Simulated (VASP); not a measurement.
# CrTeS in VASP: further runs

The runs below take CrTeS through single point, with LDA, PBEsol, PBE.

Everything below comes from runs of VASP 6.6.1. Logs are shortened: lines on timing, memory, paths and dates and some standing lists are left out, and cuts for length are marked.

## (1) The cell of the first run

The cell holds a slab with vacuum, 3 atoms: a = 3.189 Å, b = 3.189 Å, c = 30.550 Å, α = 90.00°, β = 90.00°, γ = 120.00°.

## (2) Single point, LDA

Contents of INCAR:

```
SYSTEM = CrTeS
PREC = Accurate ; ENCUT = 520
EDIFF = 1E-7 ; ISMEAR = -1
SIGMA = 0.02 ; LREAL = .FALSE.
LASPH = .TRUE. ; NELM = 80
ALGO = Normal ; ISIF = 2
LWAVE = .FALSE. ; LCHARG = .FALSE.
LDIPOL = .TRUE. ; IDIPOL = 3
DIPOL = 0.5 0.5 0.295 ; GGA = CA
NBANDS = 19
```

Contents of KPOINTS:

```
Automatic mesh
0
G
  12 12 1
  0 0 0
```

Contents of POSCAR:

```
CrTeS
1.0
    3.1891439466      0.0000000000      0.0000000000
   -1.5945719733      2.7618796740      0.0000000000
    0.0000000000      0.0000000000     30.5502276784
Cr S Te
1 1 1
Direct
    0.3333333333      0.6666666667      0.2994959792
    0.6666666667      0.3333333333      0.3435229276
    0.6666666667      0.3333333333      0.2407715607
```

Potentials or basis: VASP PAW LDA potentials, release 64 (Cr_pv, S, Te).

Run with:

```bash
cat potpaw_LDA.64/Cr_pv/POTCAR potpaw_LDA.64/S/POTCAR potpaw_LDA.64/Te/POTCAR > POTCAR
mpirun -np 1 vasp_std > vasp.out
```

OUTCAR:

```text
SYSTEM = CrTeS
   PREC = Accurate
   ENCUT = 520
   EDIFF = 1E-7
   ISMEAR = -1
   LREAL = .FALSE.
   LASPH = .TRUE.
   NELM = 80
   ISIF = 2
   GGA = CA

 ion  position               nearest neighbor table
   1  0.333  0.667  0.299-   2 2.28   2 2.28   2 2.28   3 2.57   3 2.57   3 2.57
   2  0.667  0.333  0.344-   1 2.28   1 2.28   1 2.28   3 3.14
   3  0.667  0.333  0.241-   1 2.57   1 2.57   1 2.57   2 3.14

  LATTYP: Found a hexagonal cell.
 ALAT       =     3.1891439466
 C/A-ratio  =     9.5794445751

  Lattice vectors:

 A1 = (   3.1891439466,   0.0000000000,   0.0000000000)
 A2 = (  -1.5945719733,   2.7618796740,   0.0000000000)
 A3 = (   0.0000000000,   0.0000000000,  30.5502276784)

Analysis of symmetry for initial positions (statically):
=====================================================================
 Subroutine PRICEL returns:
 Original cell was already a primitive cell.

 Routine SETGRP: Setting up the symmetry group for a
 hexagonal supercell.

 Subroutine GETGRP returns: Found  6 space group operations
 (whereof  6 operations were pure point group operations)
 out of a pool of 24 trial point group operations.

The static configuration has the point symmetry C_3v.

Analysis of symmetry for dynamics (positions and initial velocities):
=====================================================================
 Subroutine PRICEL returns:
 Original cell was already a primitive cell.

 Routine SETGRP: Setting up the symmetry group for a
 hexagonal supercell.

 Subroutine GETGRP returns: Found  6 space group operations
 (whereof  6 operations were pure point group operations)
 out of a pool of 24 trial point group operations.

The dynamic configuration has the point symmetry C_3v.

 Subroutine INISYM returns: Found  6 space group operations
 (whereof  6 operations are pure point group operations),
 and found     1 'primitive' translations

----------------------------------------------------------------------------------------

                                     Primitive cell

  volume of cell :     269.0874

  direct lattice vectors                    reciprocal lattice vectors
     3.189143947  0.000000000  0.000000000     0.313563770  0.181036127  0.000000000
    -1.594571973  2.761879674  0.000000000     0.000000000  0.362072254  0.000000000
     0.000000000  0.000000000 30.550227678     0.000000000  0.000000000  0.032732980

  length of vectors
     3.189143947  3.189143947 30.550227678     0.362072254  0.362072254  0.032732980

  position of ions in fractional coordinates (direct lattice)
     0.333333333  0.666666667  0.299495979
     0.666666667  0.333333333  0.343522928
     0.666666667  0.333333333  0.240771561

  ion indices of the primitive-cell ions
   primitive index   ion index
                 1           1
                 2           2
                 3           3

----------------------------------------------------------------------------------------

 KPOINTS: Automatic mesh

Automatic generation of k-mesh.
 Grid dimensions read from file:
 generate k-points for:   12   12    1

 Generating k-lattice:

  Cartesian coordinates                     Fractional coordinates (reciprocal lattice)
     0.026130314  0.015086344  0.000000000     0.083333333  0.000000000  0.000000000
     0.000000000  0.030172688  0.000000000     0.000000000  0.083333333  0.000000000
     0.000000000  0.000000000  0.032732980     0.000000000  0.000000000  1.000000000

  Length of vectors
     0.030172688  0.030172688  0.032732980

  Shift w.r.t. Gamma in fractional coordinates (k-lattice)
     0.000000000  0.000000000  0.000000000

 Subroutine IBZKPT returns following result:
 ===========================================

 Found     19 irreducible k-points:

 Following reciprocal coordinates:
            Coordinates               Weight
  0.000000  0.000000  0.000000      1.000000
  0.083333  0.000000  0.000000      6.000000
  0.166667  0.000000  0.000000      6.000000
  0.250000  0.000000  0.000000      6.000000
  0.333333 -0.000000  0.000000      6.000000
[... 50 lines left out ...]
     19       3.7198      0.00000

 k-point     7 :       0.5000    0.0000    0.0000
  band No.  band energies     occupation
      1     -45.2142      2.00000
      2     -45.2071      2.00000
      3     -45.1410      2.00000
      4     -14.8055      2.00000
      5     -13.4272      2.00000
      6      -9.4193      2.00000
[... 11 lines left out ...]
     18       3.1679      0.00000
     19       3.6797      0.00000

 k-point     8 :       0.0833    0.0833    0.0000
  band No.  band energies     occupation
      1     -45.2275      2.00000
      2     -45.1368      2.00000
      3     -45.1246      2.00000
      4     -16.7026      2.00000
      5     -15.5181      2.00000
      6      -8.0668      2.00000
[... 146 lines left out ...]
 k-point    15 :       0.3333    0.1667    0.0000
  band No.  band energies     occupation
      1     -45.2142      2.00000
      2     -45.1962      2.00000
      3     -45.1519      2.00000
      4     -14.8426      2.00000
      5     -13.5542      2.00000
      6      -8.5271      2.00000
[... 11 lines left out ...]
     18       3.1690      0.00000
     19       4.4811      0.00000

 k-point    16 :       0.4167    0.1667    0.0000
  band No.  band energies     occupation
      1     -45.2133      2.00000
      2     -45.2000      2.00000
      3     -45.1543      2.00000
      4     -14.6942      2.00000
      5     -13.2109      2.00000
      6      -9.0138      2.00000
[... 11 lines left out ...]
     18       3.1684      0.00000
     19       4.6323      0.00000

 k-point    17 :       0.2500    0.2500    0.0000
  band No.  band energies     occupation
      1     -45.2142      2.00000
      2     -45.1911      2.00000
      3     -45.1571      2.00000
      4     -14.8551      2.00000
      5     -13.5916      2.00000
      6      -8.0697      2.00000
[... 11 lines left out ...]
     18       3.1700      0.00000
     19       4.2186      0.00000

 k-point    18 :       0.3333    0.2500    0.0000
  band No.  band energies     occupation
      1     -45.2127      2.00000
      2     -45.1923      2.00000
      3     -45.1657      2.00000
      4     -14.6309      2.00000
      5     -13.0867      2.00000
      6      -8.4531      2.00000
[... 11 lines left out ...]
     18       3.1663      0.00000
     19       3.5885      0.00000

 k-point    19 :       0.3333    0.3333    0.0000
  band No.  band energies     occupation
      1     -45.2122      2.00000
      2     -45.1860      2.00000
      3     -45.1756      2.00000
      4     -14.5549      2.00000
      5     -12.8914      2.00000
      6      -7.8954      2.00000
[... 11 lines left out ...]
     18       2.5806      0.00000
     19       3.1732      0.00000

------------------------ aborting loop because EDIFF is reached ----------------------------------------

 vacuum level on the upper side and lower side of the slab       (xc-potential included)         0.767        -0.782

  FORCE on cell =-STRESS in cart. coord.  units (eV):
  Direction    XX          YY          ZZ          XY          YZ          ZX
  --------------------------------------------------------------------------------------
  -------------------------------------------------------------------------------------
  Total        0.0025508      0.0025508      0.0062614      0.0000000      0.0000000      0.0000000
  in kB        0.0151880      0.0151880      0.0372814      0.0000000      0.0000000      0.0000000
  external PRESSURE =       0.0225525 kB  Pullay stress =       0.0000000 kB

 VOLUME and BASIS-vectors are now :
 -----------------------------------------------------------------------------
  energy-cutoff  :      520.00
  volume of cell :      269.09
      direct lattice vectors                 reciprocal lattice vectors
     3.189143947  0.000000000  0.000000000     0.313563770  0.181036127  0.000000000
    -1.594571973  2.761879674  0.000000000     0.000000000  0.362072254  0.000000000
     0.000000000  0.000000000 30.550227678     0.000000000  0.000000000  0.032732980

 POSITION                                       TOTAL-FORCE (eV/Angst)
 -----------------------------------------------------------------------------------
     -0.00000      1.84125      9.14967        -0.000000      0.000000      0.017359
      1.59457      0.92063     10.49470         0.000000      0.000000     -0.003350
      1.59457      0.92063      7.35563        -0.000000      0.000000     -0.014009
 -----------------------------------------------------------------------------------
    total drift:                                0.000000     -0.000000     -0.001227

  FREE ENERGIE OF THE ION-ELECTRON SYSTEM (eV)
  ---------------------------------------------------
  free  energy   TOTEN  =       -20.0929937223 eV

  energy  without entropy=      -20.0929927286  energy(sigma->0) =      -20.09299323

 vacuum level on the upper side and lower side of the slab         3.551         1.976
```

Run time: 85 s. Hardware: 1 thread of Intel Xeon 6975P-C (Granite Rapids), shared host; peak memory 0.35 GiB.

What came out:

```
Free energy            : -20.0930 eV
Largest force          : 0.017 eV/Å
Band gap on the k mesh : 0.39 eV (least direct gap 0.86 eV)
```

Forces in eV/Å, atoms in the order of the input:
```
Cr   0.000  0.000  0.017
S    0.000  0.000 -0.003
Te   0.000  0.000 -0.014
```

Caveat: spin-orbit coupling is left out, which moves the levels of the heavy elements. Spin polarisation is off, so any magnetic state and its effect on volume and gap are missing.

## (3) Single point, PBEsol

This run uses another cell than the first one.

Contents of INCAR:

```
SYSTEM = CrTeS
ALGO = Normal
DIPOL = 0.5 0.5 0.295
EDIFF = 1E-6
ENCUT = 520
GGA = PS
IDIPOL = 3
ISIF = 2
ISMEAR = -1
LASPH = .True.
LCHARG = .True.
LDIPOL = .True.
LELF = .True.
LREAL = .False.
LVACPOTAV = .True.
LVHAR = .True.
LWAVE = .False.
NBANDS = 19
NELM = 100
PREC = Accurate
SIGMA = 0.02
```

Contents of KPOINTS:

```
k-points
0
Gamma
  12 12 1
  0 0 0
```

Contents of POSCAR:

```
CrTeS
1.0
    3.2159643361      0.0000000000      0.0000000000
   -1.6079821680      2.7851068127      0.0000000000
    0.0000000000      0.0000000000     30.5502276784
Cr S Te
1 1 1
Direct
    0.3333333333      0.6666666667      0.2995378017
    0.6666666667      0.3333333333      0.3438533363
    0.6666666667      0.3333333333      0.2403993295
```

Potentials or basis: VASP PAW PBE potentials, release 64 (Cr_pv, S, Te).

Run with:

```bash
cat potpaw_PBE.64/Cr_pv/POTCAR potpaw_PBE.64/S/POTCAR potpaw_PBE.64/Te/POTCAR > POTCAR
mpirun -np 1 vasp_std > vasp.out
```

It took 86 s on 1 thread of Intel Xeon 6975P-C (Granite Rapids), shared host; peak memory 0.43 GiB.

The run converged. Its results:

| Item | Value |
| --- | --- |
| Free energy | -19.1678 eV |
| Largest force | 0.014 eV/Å |
| Band gap on the k mesh | 0.36 eV (least direct gap 0.83 eV) |

Forces in eV/Å, atoms in the order of the input:
```
Cr   0.000  0.000  0.014
S    0.000  0.000 -0.010
Te   0.000  0.000 -0.004
```

Levels at points of the mesh, in eV from the valence-band top:
```csv
k point,band 10,band 11,band 12,band 13,band 14,band 15
"(0.00, 0.00, 0.00)",-0.91,-0.91,0.00,2.39,2.39,3.58
"(0.50, 0.00, 0.00)",-1.96,-0.82,-0.76,0.73,0.82,2.34
```

Caveat: the PAW data sets were made with another functional, which shifts forces and pressure a little; spin-orbit coupling is left out, which moves the levels of the heavy elements.

## (4) Single point, PBE

This run uses another cell than the first one.

Contents of INCAR:

```
PREC     = Accurate       # precision mode
ENCUT    = 520            # plane-wave cutoff, eV
EDIFF    = 1E-6           # SCF threshold, eV
ISMEAR   = -1             # smearing method
SIGMA    = 0.02           # smearing width, eV
LREAL    = False          # projectors in reciprocal space
LASPH    = True           # aspherical terms in the spheres
NELM     = 100            # most SCF steps
ALGO     = Normal         # electronic algorithm
ISIF     = 2              # what is computed and relaxed
LWAVE    = False          # write WAVECAR
LCHARG   = False          # write CHGCAR
LDIPOL   = True         
IDIPOL   = 3            
DIPOL    = 0.5 0.5 0.295
GGA      = PE             # functional
NBANDS   = 19             # bands
```

Contents of KPOINTS:

```
regular mesh
0
Gamma
  12 12 1
```

Contents of POSCAR:

```
CrTeS
1.0
    3.2732754280      0.0000000000      0.0000000000
   -1.6366377140      2.8347396743      0.0000000000
    0.0000000000      0.0000000000     30.5502276784
Cr S Te
1 1 1
Direct
    0.3333333333      0.6666666667      0.2996104387
    0.6666666667      0.3333333333      0.3440743433
    0.6666666667      0.3333333333      0.2401056855
```

Run with:

```bash
cat potpaw_PBE.64/Cr_pv/POTCAR potpaw_PBE.64/S/POTCAR potpaw_PBE.64/Te/POTCAR > POTCAR
mpirun -np 1 vasp_std > vasp.out
```

Wall time 81 s (1 thread of Intel Xeon 6975P-C (Granite Rapids), shared host); peak memory 0.44 GiB.

It converged, with:

| Item | Value |
| --- | --- |
| Free energy | -17.6914 eV |
| Largest force | 0.014 eV/Å |
| Band gap on the k mesh | 0.26 eV (least direct gap 0.74 eV) |

Forces in eV/Å, atoms in the order of the input:
```
Cr   0.000  0.000  0.006
S    0.000  0.000 -0.014
Te   0.000  0.000  0.008
```

Levels at points of the mesh, in eV from the valence-band top:
```tsv
k point	band 9	band 10	band 11	band 12	band 13	band 14	band 15	band 16
(0.00, 0.00, 0.00)	-2.40	-0.96	-0.96	0.00	2.16	2.16	3.47	3.47
(0.50, 0.00, 0.00)	-2.72	-1.92	-0.90	-0.79	0.60	0.70	2.18	2.70
```

Caveat: spin-orbit coupling is left out, which moves the levels of the heavy elements. Spin polarisation is off, so any magnetic state and its effect on volume and gap are missing.

## (5) Single point, PBE

This run uses another cell than the first one.

Contents of INCAR:

```
SYSTEM = CrTeS
PREC     = Accurate       ! precision mode
ENCUT    = 520            ! plane-wave cutoff, eV
EDIFF    = 1E-7           ! SCF threshold, eV
ISMEAR   = -1             ! smearing method
SIGMA    = 0.02           ! smearing width, eV
LREAL    = .FALSE.        ! projectors in reciprocal space
LASPH    = .TRUE.         ! aspherical terms in the spheres
NELM     = 100            ! most SCF steps
ALGO     = Normal         ! electronic algorithm
ISIF     = 2              ! what is computed and relaxed
LWAVE    = .FALSE.        ! write WAVECAR
LCHARG   = .FALSE.        ! write CHGCAR
LDIPOL   = .TRUE.       
IDIPOL   = 3            
DIPOL    = 0.5 0.5 0.295
GGA      = PE             ! functional
NBANDS   = 19             ! bands
```

Contents of KPOINTS:

```
regular mesh
0
G
  12 12 1
  0 0 0
```

Contents of POSCAR:

```
CrTeS
1.0
    3.2723003767      0.0000000000      0.0000000000
   -1.6361501883      2.8338952550      0.0000000000
    0.0000000000      0.0000000000     30.5502276784
Cr S Te
1 1 1
Direct
    0.3333333333      0.6666666667      0.2994642377
    0.6666666667      0.3333333333      0.3435830407
    0.6666666667      0.3333333333      0.2407431891
```

Run with:

```bash
cat potpaw_PBE.64/Cr_pv/POTCAR potpaw_PBE.64/S/POTCAR potpaw_PBE.64/Te/POTCAR > POTCAR
mpirun -np 1 vasp_std > vasp.out
```

It took 89 s on 1 thread of Intel Xeon 6975P-C (Granite Rapids), shared host; peak memory 0.44 GiB.

The run converged. Its results:

```yaml
Free_energy: -17.6874 eV
Largest_force: 0.266 eV/Å
Band_gap_on_the_k_mesh: 0.22 eV (least direct gap 0.73 eV)
```

Forces on the atoms (eV/Å):
```
Cr   0.000  0.000  0.081
S    0.000  0.000  0.184
Te   0.000  0.000 -0.266
```

Levels at points of the mesh, in eV from the valence-band top:
| k point | band 9 | band 10 | band 11 | band 12 | band 13 | band 14 | band 15 | band 16 |
| --- | --- | --- | --- | --- | --- | --- | --- | --- |
| (0.00, 0.00, 0.00) | -2.48 | -1.02 | -1.02 | 0.00 | 2.15 | 2.15 | 3.48 | 3.48 |
| (0.50, 0.00, 0.00) | -2.78 | -1.91 | -0.98 | -0.82 | 0.57 | 0.67 | 2.22 | 2.74 |

Caveat: spin-orbit coupling is left out, which moves the levels of the heavy elements.

## (6) Single point, LDA

This run uses another cell than the first one.

Contents of INCAR:

```
SYSTEM = CrTeS
  PREC = Accurate
  ENCUT = 520
  EDIFF = 1E-6
  ISMEAR = 0
  SIGMA = 0.01
  LREAL = .False.
  LASPH = .True.
  NELM = 60
  ALGO = Normal
  ISIF = 2
  LWAVE = .False.
  LCHARG = .False.
  LDIPOL = .True.
  IDIPOL = 3
  DIPOL = 0.5 0.5 0.295
  NBANDS = 19
```

Contents of KPOINTS:

```
regular mesh
0
Gamma
  12 12 1
  0 0 0
```

POSCAR is that of step 5.

Potentials or basis: VASP PAW LDA potentials, release 64 (Cr_pv, S, Te).

Run with:

```bash
cat potpaw_LDA.64/Cr_pv/POTCAR potpaw_LDA.64/S/POTCAR potpaw_LDA.64/Te/POTCAR > POTCAR
mpirun -np 1 vasp_std > vasp.out
```

Wall time 71 s (1 thread of Intel Xeon 6975P-C (Granite Rapids), shared host); peak memory 0.37 GiB.

Results (log left out):

```
Free energy            : -20.0324 eV
Largest force          : 0.431 eV/Å
Band gap on the k mesh : 0.20 eV (least direct gap 0.73 eV)
```

Forces in eV/Å, atoms in the order of the input:
```
Cr   0.000  0.000  0.061
S    0.000  0.000 -0.431
Te   0.000  0.000  0.370
```

Levels at points of the mesh, in eV from the valence-band top:
| k point | band 9 | band 10 | band 11 | band 12 | band 13 | band 14 | band 15 | band 16 |
| --- | --- | --- | --- | --- | --- | --- | --- | --- |
| (0.00, 0.00, 0.00) | -2.47 | -1.03 | -1.03 | 0.00 | 2.18 | 2.18 | 3.46 | 3.46 |
| (0.50, 0.00, 0.00) | -2.77 | -1.89 | -0.95 | -0.81 | 0.56 | 0.66 | 2.22 | 2.74 |

Caveat: spin-orbit coupling is left out, which moves the levels of the heavy elements. Spin polarisation is off, so any magnetic state and its effect on volume and gap are missing.

## (7) The runs side by side

```csv
level,potentials or basis,cell,smearing,gap on the mesh (eV),largest force (eV/Å)
LDA,"VASP PAW LDA potentials, release 64 (Cr_pv, S, Te)","a = 3.189, b = 3.189, c = 30.550 Å, angles 90.0, 90.0, 120.0°, 3 atoms, atomic positions A",fermi-dirac 0.02 eV,0.39,0.02
PBEsol,"VASP PAW PBE potentials, release 64 (Cr_pv, S, Te)","a = 3.216, b = 3.216, c = 30.550 Å, angles 90.0, 90.0, 120.0°, 3 atoms, atomic positions B",fermi-dirac 0.02 eV,0.36,0.01
PBE,"VASP PAW PBE potentials, release 64 (Cr_pv, S, Te)","a = 3.273, b = 3.273, c = 30.550 Å, angles 90.0, 90.0, 120.0°, 3 atoms, atomic positions B",fermi-dirac 0.02 eV,0.26,0.01
PBE,"VASP PAW PBE potentials, release 64 (Cr_pv, S, Te)","a = 3.272, b = 3.272, c = 30.550 Å, angles 90.0, 90.0, 120.0°, 3 atoms, atomic positions A",fermi-dirac 0.02 eV,0.22,0.27
LDA,"VASP PAW LDA potentials, release 64 (Cr_pv, S, Te)","a = 3.272, b = 3.272, c = 30.550 Å, angles 90.0, 90.0, 120.0°, 3 atoms, atomic positions A",gaussian 0.01 eV,0.20,0.43
```

Alike in all rows: task single point; no spin polarisation; k mesh 12 × 12 × 1; cutoff (eV) 520.

Caveats: spin-orbit coupling is left out, which moves the levels of the heavy elements; the PAW data sets were made with another functional, which shifts forces and pressure a little (at least some runs).

Total energies depend on the potentials used, so only differences within one code and one set of settings carry meaning.
